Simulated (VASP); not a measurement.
SiPtPb3:

```
Si Pt Pb
1.0
     4.88060    0.00000    0.00000
     0.00000    4.88060    0.00000
     0.00000    0.00000    4.88060
Si Pt Pb
1 1 3
Direct
  0.00000 0.00000 0.00000
  0.50000 0.50000 0.50000
  0.00000 0.50000 0.50000
  0.50000 0.00000 0.50000
  0.50000 0.50000 0.00000
```

```yaml
Program: VASP 6.6.1
Task: relaxation of cell and atoms
Functional: PBE
Potentials_or_basis: VASP PAW PBE potentials, release 64 (Si, Pt, Pb_d)
Cutoff: 500 eV
k_mesh: 4 × 4 × 4
Occupations: gaussian, width 0.1 eV
Spin: no spin polarisation
```

At the start: pressure 30.7 GPa; volume 23.25 Å³/atom.

Q: How do energy, volume and symmetry change on relaxing?

A: Over 3 steps the energy falls by 584.5 meV/atom and the volume is 31.67 Å³/atom (+36.2 %); space group Pm-3m (No. 221, to 0.1 Å) before and after.

The path:
```csv
step,energy change (eV),largest force (eV/Å),pressure (GPa),volume (Å³)
1,0.0000,0.0000,30.74,116.26
2,-1.4477,0.0000,-7.18,208.64
3,-2.9225,0.0000,-0.16,158.34
```

Final structure:
```
Si Pt Pb
1.0
     5.40997    0.00000    0.00000
     0.00000    5.40997    0.00000
     0.00000    0.00000    5.40997
Si Pt Pb
1 1 3
Cartesian
  0.0000 0.0000 0.0000
  2.7050 2.7050 2.7050
  0.0000 2.7050 2.7050
  2.7050 0.0000 2.7050
  2.7050 2.7050 0.0000
```

Caveat: the volume moved by over 15 % at a fixed basis, so the end points are rough.

Run time: the PBE cell relaxation behind this (5 atoms in its input) took 60 s of wall time on one MPI rank of Intel Xeon 6975P-C (Granite Rapids). Launch command: `mpirun -np 1 vasp_std > vasp.out`. The host was shared with other jobs, which can slow a run.
